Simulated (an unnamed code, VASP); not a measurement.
One calculation of Rb, two programs

```xyz
4
Lattice="5.0882 0.0000 0.0000 -2.5441 4.4065 0.0000 0.0000 0.0000 32.6631" Properties=species:S:1:pos:R:3 pbc="T T T"
Rb    2.5441    1.4688   10.0000
Rb    0.0000    2.9377   14.2210
Rb    2.5441    1.4688   18.4421
Rb    0.0000    2.9377   22.6631
```

Alike in both runs: task single point; functional PBE; k mesh 21 × 21 × 1; occupations gaussian, width 0.1 eV; no spin polarisation.

|  | VASP | unnamed code |
| --- | --- | --- |
| version | VASP 6.6.1 | unnamed code |
| potentials or method | VASP PAW PBE potentials, release 64 (Rb_sv) | scalar-relativistic, plane waves, PAW |
| plane-wave cutoff (eV) | 520 | 420 |
| valence electrons in the cell | 36 | 36 |

|  | VASP | unnamed code | unnamed code less VASP |
| --- | --- | --- | --- |
| gap on the k mesh at the Fermi level (eV) | none | none | - |
| rms of the force components (eV/Å) | 0.009 | 0.009 | 0.0000 |
| work function, face that differs most (eV) | 2.28 | 2.28 | +0.003 |

Atom by atom the forces differ by 0.000 eV/Å (rms over components). A gap of «none» marks a metal or a gap that the smearing closes. With one functional, cell and mesh, what is left measures potentials, basis and numerics. The unnamed code's warnings: xc potential rough in thin density.

Run times:

|  | VASP | unnamed code |
| --- | --- | --- |
| wall time | not given | 81 s |
| run on | 1 core | 1 thread |
| processor | Intel Xeon 8259CL | Intel Xeon 6975P-C (Granite Rapids) |
| launch command | `mpirun -np 1 vasp_std > vasp.out` | `dft run input.yaml --threads 1 --pin off --max-ram 2211MiB --backend cpu --events-out ev --progress --plain --runs-dir out` |

Each run was timed once on a host shared with other jobs, which can slow it. A time includes anything else that the run computed. The unnamed code was a development build. These times show the scale of the cost.
